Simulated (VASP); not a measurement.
# Zn (Pmmm) in VASP: single point with PBEsol

Aim: the single point of Zn with PBEsol.

Everything below comes from runs of VASP 6.6.1. Logs are shortened: lines on timing, memory, paths and dates and some standing lists are left out, and cuts for length are marked.

### 1 The cell of the first run

The structure is orthorhombic, space group Pmmm (No. 47). Conventional cell: a = 3.171 Å, b = 4.836 Å, c = 5.171 Å, α = 90.00°, β = 90.00°, γ = 90.00°. Within 4.2 Å of Zn (site symmetry mmm) lie 2 Zn at 3.17 Å.

### 2 Single point, PBEsol

Input file INCAR:

```
ALGO = Normal ; EDIFF = 1E-6
ENCUT = 500 ; GGA = PS
GGA_COMPAT = F ; ISIF = 2
ISMEAR = -1 ; LASPH = T
LCHARG = F ; LREAL = F
LWAVE = F ; NBANDS = 12
NELM = 120 ; PREC = Accurate
SIGMA = 0.1
```

Input file KPOINTS:

```
k-points
0
Gamma
  7 5 5
```

Input file POSCAR:

```
Zn
1.0
    3.1706195500      0.0000000000      0.0000000000
    0.0000000000      4.8355762500      0.0000000000
    0.0000000000      0.0000000000      5.1711574100
Zn
1
Direct
    0.5000000000      0.0000000000      0.1701362100
```

Potentials or basis: VASP PAW PBE potentials, release 64 (Zn).

Run with:

```sh
$ cat potpaw_PBE.64/Zn/POTCAR > POTCAR
$ mpirun -np 1 vasp_std > vasp.out
```

OUTCAR:

```text
EDIFF = 1E-6
   ENCUT = 500
   GGA = PS
   ISIF = 2
   ISMEAR = -1
   LASPH = T
   LREAL = F
   NELM = 120
   PREC = Accurate

 ion  position               nearest neighbor table
   1  0.500  0.000  0.170-

  LATTYP: Found a simple orthorhombic cell.
 ALAT       =     3.1706195500
 B/A-ratio  =     1.5251203034
 C/A-ratio  =     1.6309611823

  Lattice vectors:

 A1 = (   3.1706195500,   0.0000000000,   0.0000000000)
 A2 = (   0.0000000000,   4.8355762500,   0.0000000000)
 A3 = (   0.0000000000,   0.0000000000,   5.1711574100)

Analysis of symmetry for initial positions (statically):
=====================================================================
 Subroutine PRICEL returns:
 Original cell was already a primitive cell.

 Routine SETGRP: Setting up the symmetry group for a
 simple orthorhombic supercell.

 Subroutine GETGRP returns: Found  8 space group operations
 (whereof  4 operations were pure point group operations)
 out of a pool of  8 trial point group operations.

The static configuration has the point symmetry C_2v.
 The point group associated with its full space group is D_2h.

Analysis of symmetry for dynamics (positions and initial velocities):
=====================================================================
 Subroutine PRICEL returns:
 Original cell was already a primitive cell.

 Routine SETGRP: Setting up the symmetry group for a
 simple orthorhombic supercell.

 Subroutine GETGRP returns: Found  8 space group operations
 (whereof  4 operations were pure point group operations)
 out of a pool of  8 trial point group operations.

The dynamic configuration has the point symmetry C_2v.
 The point group associated with its full space group is D_2h.

 Subroutine INISYM returns: Found  8 space group operations
 (whereof  4 operations are pure point group operations),
 and found     1 'primitive' translations

----------------------------------------------------------------------------------------

                                     Primitive cell

  volume of cell :      79.2830

  direct lattice vectors                    reciprocal lattice vectors
     3.170619550  0.000000000  0.000000000     0.315395772  0.000000000  0.000000000
     0.000000000  4.835576250  0.000000000     0.000000000  0.206800586  0.000000000
     0.000000000  0.000000000  5.171157410     0.000000000  0.000000000  0.193380306

  length of vectors
     3.170619550  4.835576250  5.171157410     0.315395772  0.206800586  0.193380306

[... 84 lines left out ...]
   ISIF   =      2    stress and relaxation
   ISYM   =      2    0-nonsym 1-usesym 2-fastsym
   POTIM  = 0.5000    time-step for ionic-motion
   TEBEG  =    0.0;   TEEND  =   0.0 temperature during run
   PSTRESS=    0.0 pullay stress
   NELECT =      12.0000    total number of electrons
   NUPDOWN=      -1.0000    fix difference up-down
   EMIN   =  10.00;   EMAX   =-10.00  energy-range for DOS
   EFERMI =   0.00;   METHOD = LEGACY
   ISMEAR =    -1;   SIGMA  =   0.10  broadening in eV -4-tet -1-fermi 0-gaus
   EFERMI_NEDOS =   21; number of points for ismear=-14 and -15
   IALGO  =     38    algorithm
   IMIX   =      4    mixing-type and parameters
     AMIX     =   0.40;   BMIX     =  1.00
     AMIX_MAG =   1.60;   BMIX_MAG =  1.00
  volume/ion in A,a.u.               =      79.28       535.03
  Fermi-wavevector in a.u.,A,eV,Ry     =   0.872453  1.648696 10.356396  0.761174
  Thomas-Fermi vector in A             =   1.991704
   LORBIT       =      0    0 simple, 1 ext, 2 COOP (PROOUT), +10 PAW based schemes
   GGA     = PS    functional components
   LHFCALC =     F    Hartree Fock is set to
   AEXX    =    0.0000 exact exchange contribution
   IVDW    =     0    specifies the selected vdW correction
   LEPSILON=     F    determine dielectric tensor
   LRPA    =     F    only Hartree local field effects (RPA)
 non-spin polarized calculation
  energy-cutoff  :      500.00
  volume of cell :       79.28
 maximum number of plane-waves:      2026
 NGX is ok and might be reduce to    24

 number of electron      12.0000026 magnetization

 Free energy of the ion-electron system (eV)
  ---------------------------------------------------
  ext. energy  EPLUGINS =         0.00000000
  ---------------------------------------------------
  free energy    TOTEN  =        -0.19584560 eV

  energy without entropy =       -0.19577903  energy(sigma->0) =       -0.19581232

 E-fermi :  -2.2978     XC(G=0):  -4.6289

 val. band max:       -3.1307955365   @ k =   0.4286   0.4000   0.4000
 cond. band min:      -1.5409728737   @ k =   0.0000   0.4000   0.0000
 fundamental gap:      1.5898226628
 Fermi energy:        -2.2978429298

 k-point     1 :       0.0000    0.0000    0.0000
  band No.  band energies     occupation
      1      -9.0275      2.00000
      2      -8.8971      2.00000
      3      -8.8840      2.00000
      4      -8.7707      2.00000
      5      -8.7694      2.00000
      6      -6.2316      2.00000
      7       0.3248      0.00000
      8       0.7993      0.00000
      9       2.0733      0.00000
     10       3.6719      0.00000
     11       7.8082      0.00000
     12       8.4819      0.00000
[... 331 lines left out ...]
 k-point    24 :       0.4286    0.4000    0.2000
  band No.  band energies     occupation
      1      -8.9155      2.00000
      2      -8.9121      2.00000
      3      -8.8683      2.00000
      4      -8.8647      2.00000
      5      -8.7155      2.00000
      6      -3.2570      1.99986
      7      -0.5348      0.00000
      8       1.1010      0.00000
      9       2.2958      0.00000
     10       4.1486      0.00000
     11       5.5793      0.00000
     12       6.1009      0.00000

 [... further k-points ...]

------------------------ aborting loop because EDIFF is reached ----------------------------------------

  FORCE on cell =-STRESS in cart. coord.  units (eV):
  Direction    XX          YY          ZZ          XY          YZ          ZX
  --------------------------------------------------------------------------------------
  -------------------------------------------------------------------------------------
  Total       -0.7626523     -0.0985241     -0.0557206      0.0000000      0.0000000      0.0000000
  in kB      -15.4119302     -1.9910069     -1.1260211      0.0000000      0.0000000      0.0000000
  external PRESSURE =      -6.1763194 kB  Pullay stress =       0.0000000 kB

 VOLUME and BASIS-vectors are now :
 -----------------------------------------------------------------------------
  energy-cutoff  :      500.00
  volume of cell :       79.28
      direct lattice vectors                 reciprocal lattice vectors
     3.170619550  0.000000000  0.000000000     0.315395772  0.000000000  0.000000000
     0.000000000  4.835576250  0.000000000     0.000000000  0.206800586  0.000000000
     0.000000000  0.000000000  5.171157410     0.000000000  0.000000000  0.193380306

 POSITION                                       TOTAL-FORCE (eV/Angst)
 -----------------------------------------------------------------------------------
      1.58531      0.00000      0.87980         0.000000      0.000000      0.000000
 -----------------------------------------------------------------------------------
    total drift:                                0.000000     -0.000000      0.000120

  FREE ENERGIE OF THE ION-ELECTRON SYSTEM (eV)
  ---------------------------------------------------
  free  energy   TOTEN  =        -0.1958456030 eV

  energy  without entropy=       -0.1957790272  energy(sigma->0) =       -0.19581232
```

OSZICAR:

```text
N       E                     dE             d eps       ncg     rms          rms(c)
DAV:   1     0.393167945050E+02    0.39317E+02   -0.50770E+03   864   0.847E+02
DAV:   2     0.138606603763E+01   -0.37931E+02   -0.37211E+02   912   0.175E+02
DAV:   3    -0.192367549661E+00   -0.15784E+01   -0.15766E+01  1000   0.378E+01
DAV:   4    -0.201335033233E+00   -0.89675E-02   -0.89671E-02   940   0.323E+00
DAV:   5    -0.201375159309E+00   -0.40126E-04   -0.40126E-04  1028   0.185E-01    0.481E-01
DAV:   6    -0.196741975807E+00    0.46332E-02   -0.20898E-02  1000   0.197E+00    0.282E-01
DAV:   7    -0.195966024175E+00    0.77595E-03   -0.99054E-04   924   0.314E-01    0.131E-01
DAV:   8    -0.195742290330E+00    0.22373E-03   -0.73055E-04   892   0.213E-01    0.284E-02
DAV:   9    -0.195827572377E+00   -0.85282E-04   -0.83026E-05   876   0.561E-02    0.733E-03
DAV:  10    -0.195843789798E+00   -0.16217E-04   -0.13998E-05   904   0.183E-02    0.447E-03
DAV:  11    -0.195845305858E+00   -0.15161E-05   -0.65976E-07   912   0.461E-03    0.635E-04
DAV:  12    -0.195845603024E+00   -0.29717E-06   -0.21587E-07   896   0.290E-03
   1 F= -.19584560E+00 E0= -.19581232E+00  d E =-.665758E-04
```

Wall time 37 s (1 thread of Intel Xeon 8259CL, shared host); peak memory 0.18 GiB.

Results:

| Item | Value |
| --- | --- |
| Free energy | -0.1958 eV |
| Pressure | -0.6 GPa |
| Band gap on the k mesh | 1.59 eV (least direct gap 2.72 eV) |

Levels at points of the mesh, in eV from the valence-band top:
| k point | band 2 | band 3 | band 4 | band 5 | band 6 | band 7 | band 8 | band 9 | band 10 | band 11 |
| --- | --- | --- | --- | --- | --- | --- | --- | --- | --- | --- |
| (0.00, 0.00, 0.00) | -5.77 | -5.75 | -5.64 | -5.64 | -3.10 | 3.46 | 3.93 | 5.20 | 6.80 | 10.94 |

Caveat: the PAW data sets were made with another functional, which shifts forces and pressure a little. A k mesh can miss the band edges.
